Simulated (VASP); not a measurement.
The system is NaTi2.

```
Na Ti
1.0
     5.16187    0.00000    0.00000
    -2.58094    4.47031    0.00000
     0.00000    0.00000    2.61579
Na Ti
1 2
Direct
  0.00000 0.00000 0.00000
  0.33333 0.66667 0.50000
  0.66667 0.33333 0.50000
```

* Program: VASP 6.6.1
* Task: relaxation of cell and atoms
* Functional: PBE
* Potentials or basis: VASP PAW PBE potentials, release 64 (Na_pv, Ti_sv)
* Cutoff: 600 eV
* k mesh: 12 × 12 × 18
* Occupations: gaussian, width 0.1 eV
* Spin: no spin polarisation

At the start: pressure -0.4 GPa; volume 20.12 Å³/atom.

Problem. Where does the relaxation end?

Solution. Over 5 steps the energy falls by 7.1 meV/atom and the volume is 20.02 Å³/atom (-0.5 %); space group P6/mmm (No. 191, to 0.1 Å) before and after.

Step by step:
| step | energy change (eV) | largest force (eV/Å) | pressure (GPa) | volume (Å³) |
| --- | --- | --- | --- | --- |
| 1 | 0.0000 | 0.0000 | -0.37 | 60.36 |
| 2 | -0.0181 | 0.0000 | 0.05 | 59.94 |
| 3 | -0.0210 | 0.0000 | 0.25 | 59.72 |
| 4 | -0.0210 | 0.0000 | 0.32 | 59.69 |
| 5 | -0.0214 | 0.0000 | -0.02 | 60.06 |

Final structure:
```xyz
3
Lattice="5.2226 0.0000 0.0000 -2.6113 4.5229 0.0000 0.0000 0.0000 2.5428" Properties=species:S:1:pos:R:3 pbc="T T T"
Na    0.0000    0.0000    0.0000
Ti    0.0000    3.0153    1.2714
Ti    2.6113    1.5076    1.2714
```

Cost: the PBE cell relaxation behind this (3 atoms in its input) took 36 min on one MPI rank of Intel Xeon 6975P-C. The command was `mpirun -np 1 vasp_std > vasp.out`. The host was shared with other jobs, which can slow a run.
